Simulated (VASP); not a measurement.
# GaAs (gw) (Imm2) in VASP: further runs

The runs below take GaAs (gw) through single point, with PBEsol.

Program: VASP 6.6.1. These are calculated values, not measurements. Logs are shortened: lines on timing, memory, paths and dates and some standing lists are left out, and cuts for length are marked.

**1. The cell of the first run**

The structure is orthorhombic, space group Imm2 (No. 44). Conventional cell: a = 3.981 Å, b = 4.042 Å, c = 5.716 Å, α = 90.00°, β = 90.00°, γ = 90.00°. Within 3.2 Å of Ga (site symmetry mm2) lie 4 As at 2.46 to 2.47 Å. As (site symmetry mm2) has 4 Ga at 2.46 to 2.47 Å within 3.2 Å.

**2. Single point, PBEsol**

Contents of INCAR:

```
PREC = Accurate ; ENCUT = 500
EDIFF = 1E-6 ; ISMEAR = 0
SIGMA = 0.01 ; LREAL = F
LASPH = T ; NELM = 120
ALGO = Normal ; ISIF = 2
LWAVE = F ; LCHARG = F
GGA = PS ; NBANDS = 16
GGA_COMPAT = F
```

Contents of KPOINTS:

```
regular mesh
0
Gamma
  4 4 4
```

Contents of POSCAR:

```
GaAs
1.0
   -0.0216132440      2.8363978588      2.8580111029
    2.8363978588     -0.0216132440      2.8580111029
    2.8147846148      2.8147846148      0.0000000000
Ga As
1 1
Direct
   -0.0010120431     -0.0010120431      0.0010120431
    0.2510120431      0.2510120431      0.2489879569
```

Potentials or basis: VASP PAW PBE potentials, release 64 (Ga_d, As).

Launch:

```bash
$ cat potpaw_PBE.64/Ga_d/POTCAR potpaw_PBE.64/As/POTCAR > POTCAR
$ mpirun -np 1 vasp_std > vasp.out
```

OUTCAR:

```text
PREC = Accurate
   ENCUT = 500
   EDIFF = 1E-6
   ISMEAR = 0
   LREAL = F
   LASPH = T
   NELM = 120
   ISIF = 2
   GGA = PS

 ion  position               nearest neighbor table
   1  0.999  0.999  0.001-   2 2.46   2 2.46   2 2.47   2 2.47
   2  0.251  0.251  0.249-   1 2.46   1 2.46   1 2.47   1 2.47

  LATTYP: Found a body centered orthorhombic cell.
 ALAT       =     3.9807065774
 B/A-ratio  =     1.0153569434
 C/A-ratio  =     1.4359315600

  Lattice vectors:

 A1 = (   0.0216132440,  -2.8363978588,  -2.8580111029)
 A2 = (  -0.0216132440,   2.8363978588,  -2.8580111029)
 A3 = (   2.8363978588,  -0.0216132440,   2.8580111029)

Analysis of symmetry for initial positions (statically):
=====================================================================
 Subroutine PRICEL returns:
 Original cell was already a primitive cell.

 Routine SETGRP: Setting up the symmetry group for a
 body centered orthorhombic supercell.

 Subroutine GETGRP returns: Found  4 space group operations
 (whereof  4 operations were pure point group operations)
 out of a pool of  8 trial point group operations.

The static configuration has the point symmetry C_2v.

Analysis of symmetry for dynamics (positions and initial velocities):
=====================================================================
 Subroutine PRICEL returns:
 Original cell was already a primitive cell.

 Routine SETGRP: Setting up the symmetry group for a
 body centered orthorhombic supercell.

 Subroutine GETGRP returns: Found  4 space group operations
 (whereof  4 operations were pure point group operations)
 out of a pool of  8 trial point group operations.

The dynamic configuration has the point symmetry C_2v.

 Subroutine INISYM returns: Found  4 space group operations
 (whereof  4 operations are pure point group operations),
 and found     1 'primitive' translations

----------------------------------------------------------------------------------------

                                     Primitive cell

  volume of cell :      45.9836

  direct lattice vectors                    reciprocal lattice vectors
    -0.021613244  2.836397859  2.858011103    -0.174946836  0.174946836  0.174946836
     2.836397859 -0.021613244  2.858011103     0.174946836 -0.174946836  0.174946836
     2.814784615  2.814784615  0.000000000     0.177633485  0.177633485 -0.174946836

  length of vectors
[... 74 lines left out ...]
   NELM   =    120;   NELMIN=  2; NELMDL= -5     # of ELM steps
   EDIFF  = 0.1E-05   stopping-criterion for ELM
   LREAL  =      F    real-space projection
   EDIFFG = 0.1E-04   stopping-criterion for IOM
   NSW    =      0    number of steps for IOM
   IBRION =     -1    ionic relax: 0-MD 1-quasi-New 2-CG
   NFREE  =      0    steps in history (QN), initial steepest desc. (CG)
   ISIF   =      2    stress and relaxation
   ISYM   =      2    0-nonsym 1-usesym 2-fastsym
   POTIM  = 0.5000    time-step for ionic-motion
   TEBEG  =    0.0;   TEEND  =   0.0 temperature during run
   PSTRESS=    0.0 pullay stress
   NELECT =      18.0000    total number of electrons
   NUPDOWN=      -1.0000    fix difference up-down
   EMIN   =  10.00;   EMAX   =-10.00  energy-range for DOS
   EFERMI =   0.00;   METHOD = LEGACY
   ISMEAR =     0;   SIGMA  =   0.01  broadening in eV -4-tet -1-fermi 0-gaus
   EFERMI_NEDOS =   21; number of points for ismear=-14 and -15
   IALGO  =     38    algorithm
   IMIX   =      4    mixing-type and parameters
     AMIX     =   0.40;   BMIX     =  1.00
     AMIX_MAG =   1.60;   BMIX_MAG =  1.00
  volume/ion in A,a.u.               =      22.99       155.16
  Fermi-wavevector in a.u.,A,eV,Ry     =   1.197562  2.263064 19.512860  1.434155
  Thomas-Fermi vector in A             =   2.333474
   LORBIT       =      0    0 simple, 1 ext, 2 COOP (PROOUT), +10 PAW based schemes
   GGA     = PS    functional components
   LHFCALC =     F    Hartree Fock is set to
   AEXX    =    0.0000 exact exchange contribution
   IVDW    =     0    specifies the selected vdW correction
   LEPSILON=     F    determine dielectric tensor
   LRPA    =     F    only Hartree local field effects (RPA)
 non-spin polarized calculation
 Gauss-broadening in eV      SIGMA  =   0.01
  energy-cutoff  :      500.00
  volume of cell :       45.98
 maximum number of plane-waves:      1211
 NGX is ok and might be reduce to    30
   NGX = 15   NGY = 15   NGZ = 15

 number of electron      17.9999989 magnetization

 Free energy of the ion-electron system (eV)
  ---------------------------------------------------
  ext. energy  EPLUGINS =         0.00000000
  ---------------------------------------------------
  free energy    TOTEN  =        -8.90335469 eV

  energy without entropy =       -8.90335469  energy(sigma->0) =       -8.90335469

 E-fermi :   3.8094     XC(G=0):  -9.6705

 val. band max:        3.7674983765   @ k =   0.0000   0.0000   0.0000
 cond. band min:       3.9985631164   @ k =   0.0000   0.0000   0.0000
 fundamental gap:      0.2310647399
 Fermi energy:         3.8093731328

 k-point     1 :       0.0000    0.0000    0.0000
  band No.  band energies     occupation
      1     -11.1129      2.00000
      2     -11.1111      2.00000
      3     -11.1107      2.00000
      4     -11.0379      2.00000
      5     -11.0368      2.00000
      6      -8.9375      2.00000
[... 319 lines left out ...]
      3     -11.0699      2.00000
      4     -11.0487      2.00000
      5     -11.0324      2.00000
      6      -6.4150      2.00000
[... 8 lines left out ...]
     15      15.7666      0.00000
     16      16.8701      0.00000

------------------------ aborting loop because EDIFF is reached ----------------------------------------

  FORCE on cell =-STRESS in cart. coord.  units (eV):
  Direction    XX          YY          ZZ          XY          YZ          ZX
  --------------------------------------------------------------------------------------
  -------------------------------------------------------------------------------------
  Total       -0.1301559     -0.1301559     -0.2741555      0.2217383      0.0000000      0.0000000
  in kB       -4.5349405     -4.5349405     -9.5522266      7.7258854      0.0000000      0.0000000
  external PRESSURE =      -6.2073692 kB  Pullay stress =       0.0000000 kB

 VOLUME and BASIS-vectors are now :
 -----------------------------------------------------------------------------
  energy-cutoff  :      500.00
  volume of cell :       45.98
      direct lattice vectors                 reciprocal lattice vectors
    -0.021613244  2.836397859  2.858011103    -0.174946836  0.174946836  0.174946836
     2.836397859 -0.021613244  2.858011103     0.174946836 -0.174946836  0.174946836
     2.814784615  2.814784615  0.000000000     0.177633485  0.177633485 -0.174946836

 POSITION                                       TOTAL-FORCE (eV/Angst)
 -----------------------------------------------------------------------------------
      2.81478      2.81478      5.71024        -0.000000     -0.000000      0.009674
      1.40739      1.40739      1.43479         0.000000      0.000000     -0.009674
 -----------------------------------------------------------------------------------
    total drift:                                0.000001      0.000001     -0.000252

  FREE ENERGIE OF THE ION-ELECTRON SYSTEM (eV)
  ---------------------------------------------------
  free  energy   TOTEN  =        -8.9033546867 eV

  energy  without entropy=       -8.9033546867  energy(sigma->0) =       -8.90335469
```

stdout:

```text
POSCAR found type information on POSCAR GaAs
 POSCAR found :  2 types and       2 ions
 scaLAPACK will be used
 -----------------------------------------------------------------------------
|                                                                             |
|                                                                             |
|     You enforced a specific xc type in the INCAR file but a different       |
|     I HOPE YOU KNOW WHAT YOU ARE DOING!                                     |
|                                                                             |
 -----------------------------------------------------------------------------

 LDA part: xc-table for (Slater+PW92), standard interpolation
 POSCAR, INCAR and KPOINTS ok, starting setup
 FFT: planning ... GRIDC
 FFT: planning ... GRID_SOFT
 FFT: planning ... GRID
 WAVECAR not read
 entering main loop
```

Wall time 8.9 s (1 thread of Intel Xeon Platinum 8488C (Sapphire Rapids), shared host); peak memory 0.16 GiB.

Results:

```
Free energy            : -8.9034 eV
Pressure               : -0.6 GPa
Largest force          : 0.010 eV/Å
Band gap on the k mesh : 0.23 eV, direct
```

Forces on the atoms (eV/Å):
```
Ga   0.000  0.000  0.010
As   0.000  0.000 -0.010
```

Levels at points of the mesh, in eV from the valence-band top:
```csv
k point,band 5,band 6,band 7,band 8,band 9,band 10,band 11,band 12,band 13,band 14
"(0.00, 0.00, 0.00)",-14.80,-12.71,-0.12,-0.11,0.00,0.23,3.49,3.59,3.65,7.24
"(0.50, 0.00, 0.00)",-14.80,-11.00,-6.70,-1.22,-1.11,0.85,4.46,4.55,7.51,10.02
"(0.50, 0.50, 0.00)",-14.79,-10.27,-6.90,-2.78,-2.60,1.25,1.58,9.86,9.92,10.61
"(0.00, 0.00, 0.50)",-14.80,-10.94,-6.67,-1.25,-1.23,0.71,4.43,4.44,7.42,10.10
"(0.50, 0.00, 0.50)",-14.79,-10.24,-6.86,-2.74,-2.74,1.26,1.46,9.86,9.88,10.69
```

Caveat: the k points lie up to 0.48 Å⁻¹ apart; the PAW data sets were made with another functional, which shifts forces and pressure a little.

**3. Single point, PBEsol**

Contents of INCAR:

```
SYSTEM = GaAs
PREC = Accurate
ENCUT = 500
EDIFF = 1E-6
ISMEAR = 0
SIGMA = 0.01
LREAL = .False.
LASPH = .True.
NELM = 120
ALGO = Normal
ISIF = 2
LWAVE = .False.
LCHARG = .False.
GGA = PS
NBANDS = 16
GGA_COMPAT = .False.
```

Contents of KPOINTS:

```
regular mesh
0
Gamma
  4 4 4
  0 0 0
```

POSCAR is that of step 2.

Potentials or basis: VASP PAW PBE potentials, release 64 (Ga_d, As).

Launch:

```bash
$ cat potpaw_PBE.64/Ga_d/POTCAR potpaw_PBE.64/As/POTCAR > POTCAR
$ mpirun -np 1 vasp_std > vasp.out
```

OUTCAR:

```text
SYSTEM = GaAs
   PREC = Accurate
   ENCUT = 500
   EDIFF = 1E-6
   ISMEAR = 0
   LREAL = .False.
   LASPH = .True.
   NELM = 120
   ISIF = 2
   GGA = PS

 ion  position               nearest neighbor table
   1  0.999  0.999  0.001-   2 2.46   2 2.46   2 2.47   2 2.47
   2  0.251  0.251  0.249-   1 2.46   1 2.46   1 2.47   1 2.47

  LATTYP: Found a body centered orthorhombic cell.
 ALAT       =     3.9807065774
 B/A-ratio  =     1.0153569434
 C/A-ratio  =     1.4359315600

  Lattice vectors:

[... 521 lines left out ...]
------------------------ aborting loop because EDIFF is reached ----------------------------------------

  FORCE on cell =-STRESS in cart. coord.  units (eV):
  Direction    XX          YY          ZZ          XY          YZ          ZX
  --------------------------------------------------------------------------------------
  -------------------------------------------------------------------------------------
  Total       -0.1301559     -0.1301559     -0.2741555      0.2217383      0.0000000      0.0000000
  in kB       -4.5349405     -4.5349405     -9.5522266      7.7258854      0.0000000      0.0000000
  external PRESSURE =      -6.2073692 kB  Pullay stress =       0.0000000 kB

 VOLUME and BASIS-vectors are now :
 -----------------------------------------------------------------------------
  energy-cutoff  :      500.00
  volume of cell :       45.98
      direct lattice vectors                 reciprocal lattice vectors
    -0.021613244  2.836397859  2.858011103    -0.174946836  0.174946836  0.174946836
     2.836397859 -0.021613244  2.858011103     0.174946836 -0.174946836  0.174946836
     2.814784615  2.814784615  0.000000000     0.177633485  0.177633485 -0.174946836

 POSITION                                       TOTAL-FORCE (eV/Angst)
 -----------------------------------------------------------------------------------
      2.81478      2.81478      5.71024        -0.000000     -0.000000      0.009674
      1.40739      1.40739      1.43479         0.000000      0.000000     -0.009674
 -----------------------------------------------------------------------------------
    total drift:                                0.000001      0.000001     -0.000252

  FREE ENERGIE OF THE ION-ELECTRON SYSTEM (eV)
  ---------------------------------------------------
  free  energy   TOTEN  =        -8.9033546867 eV

  energy  without entropy=       -8.9033546867  energy(sigma->0) =       -8.90335469
```

Run time: 8.7 s. Hardware: 1 thread of Intel Xeon Platinum 8488C (Sapphire Rapids), shared host; peak memory 0.16 GiB.

What came out:

```yaml
Free_energy: -8.9034 eV
Pressure: -0.6 GPa
Largest_force: 0.010 eV/Å
Band_gap_on_the_k_mesh: 0.23 eV, direct
```

Forces on the atoms (eV/Å):
```
Ga   0.000  0.000  0.010
As   0.000  0.000 -0.010
```

Caveat: the k points lie up to 0.48 Å⁻¹ apart; the PAW data sets were made with another functional, which shifts forces and pressure a little.
